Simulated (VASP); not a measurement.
# Ta (Im-3m) in VASP: single point with LDA

Aim: the single point of Ta with LDA.

Program: VASP 6.6.1. These are calculated values, not measurements. Logs are shortened: lines on timing, memory, paths and dates and some standing lists are left out, and cuts for length are marked.

## (1) The cell of the first run

It takes space group Im-3m (No. 229, cubic). The conventional cell has a = 3.255 Å, b = 3.255 Å, c = 3.255 Å, α = 90.00°, β = 90.00°, γ = 90.00°. Ta (site symmetry m-3m) has 14 Ta at 2.82 to 3.26 Å within 3.7 Å.

## (2) Single point, LDA

INCAR

```
SYSTEM = Ta
ALGO = Normal
EDIFF = 1E-6
ENCUT = 500
GGA = CA
GGA_COMPAT = .FALSE.
ISIF = 2
ISMEAR = -1
LASPH = .TRUE.
LCHARG = .FALSE.
LREAL = .FALSE.
LWAVE = .FALSE.
NBANDS = 12
NELM = 120
PREC = Accurate
SIGMA = 0.1
```

KPOINTS

```
k-points
0
G
  13 13 13
  0 0 0
```

POSCAR

```
Ta
1.0
   -1.6276053511      1.6276053511      1.6276053511
    1.6276053511     -1.6276053511      1.6276053511
    1.6276053511      1.6276053511     -1.6276053511
Ta
1
Direct
    0.0000000000      0.0000000000      0.0000000000
```

Potentials or basis: VASP PAW LDA potentials, release 64 (Ta_pv).

Launch:

```console
> cat potpaw_LDA.64/Ta_pv/POTCAR > POTCAR
> mpirun -np 1 vasp_std > vasp.out
```

OUTCAR:

```text
SYSTEM = Ta
   EDIFF = 1E-6
   ENCUT = 500
   GGA = CA
   ISIF = 2
   ISMEAR = -1
   LASPH = .TRUE.
   LREAL = .FALSE.
   NELM = 120
   PREC = Accurate

 ion  position               nearest neighbor table
   1  0.000  0.000  0.000-

  LATTYP: Found a body centered cubic cell.
 ALAT       =     3.2552107022

  Lattice vectors:

 A1 = (  -1.6276053511,   1.6276053511,   1.6276053511)
 A2 = (   1.6276053511,  -1.6276053511,   1.6276053511)
 A3 = (   1.6276053511,   1.6276053511,  -1.6276053511)

Analysis of symmetry for initial positions (statically):
=====================================================================
 Subroutine PRICEL returns:
 Original cell was already a primitive cell.

 Routine SETGRP: Setting up the symmetry group for a
 body centered cubic supercell.

 Subroutine GETGRP returns: Found 48 space group operations
 (whereof 48 operations were pure point group operations)
 out of a pool of 48 trial point group operations.

The static configuration has the point symmetry O_h .

Analysis of symmetry for dynamics (positions and initial velocities):
=====================================================================
 Subroutine PRICEL returns:
 Original cell was already a primitive cell.

 Routine SETGRP: Setting up the symmetry group for a
 body centered cubic supercell.

 Subroutine GETGRP returns: Found 48 space group operations
 (whereof 48 operations were pure point group operations)
 out of a pool of 48 trial point group operations.

The dynamic configuration has the point symmetry O_h .

 Subroutine INISYM returns: Found 48 space group operations
 (whereof 48 operations are pure point group operations),
 and found     1 'primitive' translations

----------------------------------------------------------------------------------------

                                     Primitive cell

  volume of cell :      17.2468

  direct lattice vectors                    reciprocal lattice vectors
    -1.627605351  1.627605351  1.627605351     0.000000000  0.307199776  0.307199776
     1.627605351 -1.627605351  1.627605351     0.307199776  0.000000000  0.307199776
     1.627605351  1.627605351 -1.627605351     0.307199776  0.307199776  0.000000000

  length of vectors
     2.819095163  2.819095163  2.819095163     0.434446090  0.434446090  0.434446090

  position of ions in fractional coordinates (direct lattice)
     0.000000000  0.000000000  0.000000000

  ion indices of the primitive-cell ions
   primitive index   ion index
                 1           1

----------------------------------------------------------------------------------------

 KPOINTS: k-points

Automatic generation of k-mesh.
 Grid dimensions read from file:
 generate k-points for:   13   13   13

 Generating k-lattice:

  Cartesian coordinates                     Fractional coordinates (reciprocal lattice)
     0.000000000  0.023630752  0.023630752     0.076923077  0.000000000  0.000000000
     0.023630752  0.000000000  0.023630752     0.000000000  0.076923077  0.000000000
     0.023630752  0.023630752  0.000000000     0.000000000  0.000000000  0.076923077

  Length of vectors
     0.033418930  0.033418930  0.033418930

  Shift w.r.t. Gamma in fractional coordinates (k-lattice)
     0.000000000  0.000000000  0.000000000

 Subroutine IBZKPT returns following result:
 ===========================================

 Found     84 irreducible k-points:

 Following reciprocal coordinates:
            Coordinates               Weight
  0.000000  0.000000  0.000000      1.000000
  0.076923  0.000000  0.000000     12.000000
  0.153846  0.000000  0.000000     12.000000
  0.230769  0.000000  0.000000     12.000000
  0.307692  0.000000  0.000000     12.000000
  0.384615  0.000000  0.000000     12.000000
[... 16 lines left out ...]
  0.153846  0.076923  0.076923     24.000000
  0.230769  0.076923  0.076923     24.000000
 [... further k-points ...]
   k-points           NKPTS =     84   k-points in BZ     NKDIM =     84   number of bands    NBANDS=     12
   number of dos      NEDOS =    301   number of ions     NIONS =      1
   total plane-waves  NPLWV =  13824
   dimension x,y,z NGX =    24 NGY =   24 NGZ =   24
   dimension x,y,z NGXF=    48 NGYF=   48 NGZF=   48
   ions per type =               1
   NGX,Y,Z   is equivalent  to a cutoff of  14.15, 14.15, 14.15 a.u.
   NGXF,Y,Z  is equivalent  to a cutoff of  28.31, 28.31, 28.31 a.u.
 SYSTEM =  Ta
   PREC   = accura    normal or accurate (medium, high low for compatibility)
   ISTART =      0    job   : 0-new  1-cont  2-samecut
   ICHARG =      2    charge: 1-file 2-atom 10-const
   ISPIN  =      1    spin polarized calculation?
   LNONCOLLINEAR =      F non collinear calculations
   LSORBIT =      F    spin-orbit coupling
   LASPH  =      T    aspherical Exc in radial PAW
   ENCUT  =  500.0 eV  36.75 Ry    6.06 a.u.   5.14  5.14  5.14*2*pi/ulx,y,z
   NELM   =    120;   NELMIN=  2; NELMDL= -5     # of ELM steps
   EDIFF  = 0.1E-05   stopping-criterion for ELM
   LREAL  =      F    real-space projection
   EDIFFG = 0.1E-04   stopping-criterion for IOM
   NSW    =      0    number of steps for IOM
   IBRION =     -1    ionic relax: 0-MD 1-quasi-New 2-CG
   NFREE  =      0    steps in history (QN), initial steepest desc. (CG)
   ISIF   =      2    stress and relaxation
   ISYM   =      2    0-nonsym 1-usesym 2-fastsym
   POTIM  = 0.5000    time-step for ionic-motion
   TEBEG  =    0.0;   TEEND  =   0.0 temperature during run
   PSTRESS=    0.0 pullay stress
   NELECT =      11.0000    total number of electrons
   NUPDOWN=      -1.0000    fix difference up-down
   EMIN   =  10.00;   EMAX   =-10.00  energy-range for DOS
   EFERMI =   0.00;   METHOD = LEGACY
   ISMEAR =    -1;   SIGMA  =   0.10  broadening in eV -4-tet -1-fermi 0-gaus
   EFERMI_NEDOS =   21; number of points for ismear=-14 and -15
   IALGO  =     38    algorithm
   IMIX   =      4    mixing-type and parameters
     AMIX     =   0.40;   BMIX     =  1.00
     AMIX_MAG =   1.60;   BMIX_MAG =  1.00
  volume/ion in A,a.u.               =      17.25       116.39
  Fermi-wavevector in a.u.,A,eV,Ry     =   1.409191  2.662985 27.018723  1.985820
  Thomas-Fermi vector in A             =   2.531272
   LORBIT       =      0    0 simple, 1 ext, 2 COOP (PROOUT), +10 PAW based schemes
   GGA     = CA    functional components
   LHFCALC =     F    Hartree Fock is set to
   AEXX    =    0.0000 exact exchange contribution
   IVDW    =     0    specifies the selected vdW correction
   LEPSILON=     F    determine dielectric tensor
   LRPA    =     F    only Hartree local field effects (RPA)
 non-spin polarized calculation
  energy-cutoff  :      500.00
  volume of cell :       17.25
 maximum number of plane-waves:       451
 NGX is ok and might be reduce to    24

 number of electron      11.0000000 magnetization

 Free energy of the ion-electron system (eV)
  ---------------------------------------------------
  ext. energy  EPLUGINS =         0.00000000
  ---------------------------------------------------
  free energy    TOTEN  =       -12.84735278 eV

  energy without entropy =      -12.80183006  energy(sigma->0) =      -12.82459142

 E-fermi :   5.7624     XC(G=0): -13.0177

 val. band max:        5.7346547797   @ k =   0.3077   0.0769   0.0000
 cond. band min:       5.7630757318   @ k =  -0.3077   0.4615   0.1538
 fundamental gap:      0.0284209521
 Fermi energy:         5.7623913173

 k-point     1 :       0.0000    0.0000    0.0000
  band No.  band energies     occupation
      1     -26.9628      2.00000
      2     -26.9628      2.00000
      3     -26.9628      2.00000
      4      -2.2388      2.00000
      5       6.4328      0.00245
      6       6.4328      0.00245
      7       6.4328      0.00245
      8       9.8480      0.00000
      9       9.8480      0.00000
     10      19.6017      0.00000
     11      21.0424      0.00000
     12      21.0424      0.00000

 k-point     2 :       0.0769    0.0000    0.0000
  band No.  band energies     occupation
      1     -27.0495      2.00000
      2     -26.9891      2.00000
      3     -26.9633      2.00000
      4      -1.9591      2.00000
      5       6.2534      0.01463
      6       6.3793      0.00418
      7       6.7078      0.00016
      8       9.5661      0.00000
      9       9.8489      0.00000
     10      19.6016      0.00000
     11      21.2922      0.00000
     12      21.5261      0.00000

 k-point     3 :       0.1538    0.0000    0.0000
  band No.  band energies     occupation
      1     -27.2841      2.00000
      2     -27.0613      2.00000
      3     -26.9649      2.00000
      4      -1.1831      2.00000
      5       5.7948      0.83957
      6       6.1250      0.05184
      7       7.5164      0.00000
      8       9.1649      0.00000
      9       9.8799      0.00000
     10      19.6013      0.00000
     11      21.7900      0.00000
     12      22.8911      0.00000

 k-point     4 :       0.2308    0.0000    0.0000
  band No.  band energies     occupation
      1     -27.6018      2.00000
      2     -27.1616      2.00000
      3     -26.9673      2.00000
      4      -0.1235      2.00000
      5       5.2232      1.99093
      6       5.7108      1.25254
      7       8.8062      0.00000
      8       9.1789      0.00000
      9       9.9975      0.00000
     10      19.6000      0.00000
     11      21.6022      0.00000
     12      23.5856      0.00000

 k-point     5 :       0.3077    0.0000    0.0000
  band No.  band energies     occupation
      1     -27.9240      2.00000
      2     -27.2662      2.00000
      3     -26.9698      2.00000
      4       0.7950      2.00000
      5       4.6880      1.99996
      6       5.6847      1.36989
      7       9.5107      0.00000
      8      10.2323      0.00000
      9      10.4738      0.00000
     10      19.5951      0.00000
     11      20.3306      0.00000
     12      21.7083      0.00000
[... 228 lines left out ...]
      1     -28.0190      2.00000
      2     -27.8087      2.00000
      3     -27.1362      2.00000
      4       3.0879      2.00000
      5       4.4715      2.00000
      6       5.0808      1.99781
      7      10.1391      0.00000
      8      10.6627      0.00000
      9      15.2879      0.00000
     10      17.3124      0.00000
     11      19.4633      0.00000
     12      19.6084      0.00000

 k-point    22 :       0.0769    0.0769    0.0769
  band No.  band energies     occupation
      1     -27.4411      2.00000
      2     -27.0235      2.00000
      3     -27.0235      2.00000
      4      -0.7024      2.00000
      5       5.5739      1.73643
      6       5.5739      1.73643
      7       8.3749      0.00000
      8       9.5614      0.00000
      9       9.5614      0.00000
     10      19.6010      0.00000
     11      22.0424      0.00000
     12      23.4754      0.00000

 k-point    23 :       0.1538    0.0769    0.0769
  band No.  band energies     occupation
      1     -27.7049      2.00000
      2     -27.1309      2.00000
      3     -27.0317      2.00000
      4       0.3423      2.00000
      5       5.0045      1.99898
      6       5.1393      1.99607
      7       9.4500      0.00000
      8       9.8510      0.00000
      9       9.9526      0.00000
     10      19.5995      0.00000
     11      22.2972      0.00000
     12      23.4224      0.00000

 k-point    24 :       0.2308    0.0769    0.0769
  band No.  band energies     occupation
      1     -27.9540      2.00000
      2     -27.2654      2.00000
      3     -27.0406      2.00000
      4       1.3281      2.00000
      5       4.5268      1.99999
      6       5.0691      1.99805
      7       9.6596      0.00000
      8      10.3050      0.00000
      9      11.5940      0.00000
     10      19.5928      0.00000
     11      20.9236      0.00000
     12      21.3867      0.00000

 [... further k-points ...]

------------------------ aborting loop because EDIFF is reached ----------------------------------------

  FORCE on cell =-STRESS in cart. coord.  units (eV):
  Direction    XX          YY          ZZ          XY          YZ          ZX
  --------------------------------------------------------------------------------------
  -------------------------------------------------------------------------------------
  Total        0.0903210      0.0903210      0.0903210      0.0000000      0.0000000     -0.0000000
  in kB        8.3905837      8.3905837      8.3905837      0.0000000      0.0000000     -0.0000000
  external PRESSURE =       8.3905837 kB  Pullay stress =       0.0000000 kB

 VOLUME and BASIS-vectors are now :
 -----------------------------------------------------------------------------
  energy-cutoff  :      500.00
  volume of cell :       17.25
      direct lattice vectors                 reciprocal lattice vectors
    -1.627605351  1.627605351  1.627605351     0.000000000  0.307199776  0.307199776
     1.627605351 -1.627605351  1.627605351     0.307199776  0.000000000  0.307199776
     1.627605351  1.627605351 -1.627605351     0.307199776  0.307199776  0.000000000

 POSITION                                       TOTAL-FORCE (eV/Angst)
 -----------------------------------------------------------------------------------
      0.00000      0.00000      0.00000        -0.000000      0.000000     -0.000000
 -----------------------------------------------------------------------------------
    total drift:                                0.000000      0.000000     -0.000000

  FREE ENERGIE OF THE ION-ELECTRON SYSTEM (eV)
  ---------------------------------------------------
  free  energy   TOTEN  =       -12.8473527799 eV

  energy  without entropy=      -12.8018300627  energy(sigma->0) =      -12.82459142
```

Run time: 10 s. Hardware: 1 thread of Intel Xeon 8481C, shared host; peak memory 0.14 GiB.

Results:

```
Free energy            : -12.8474 eV
Pressure               : 0.8 GPa
Band gap on the k mesh : zero (an odd number of electrons rules out a gap without spin polarisation)
```

Levels at points of the mesh, in eV from the Fermi level:
```
           k point  band 3  band 4  band 5  band 6  band 7  band 8  band 9  band 10
(0.00, 0.00, 0.00)  -32.73   -8.00    0.67    0.67    0.67    4.09    4.09    13.84
```

Caveat: spin-orbit coupling is left out, which moves the levels of the heavy elements.

The gap in the log of VASP goes by the Fermi energy; the results here count the filled bands.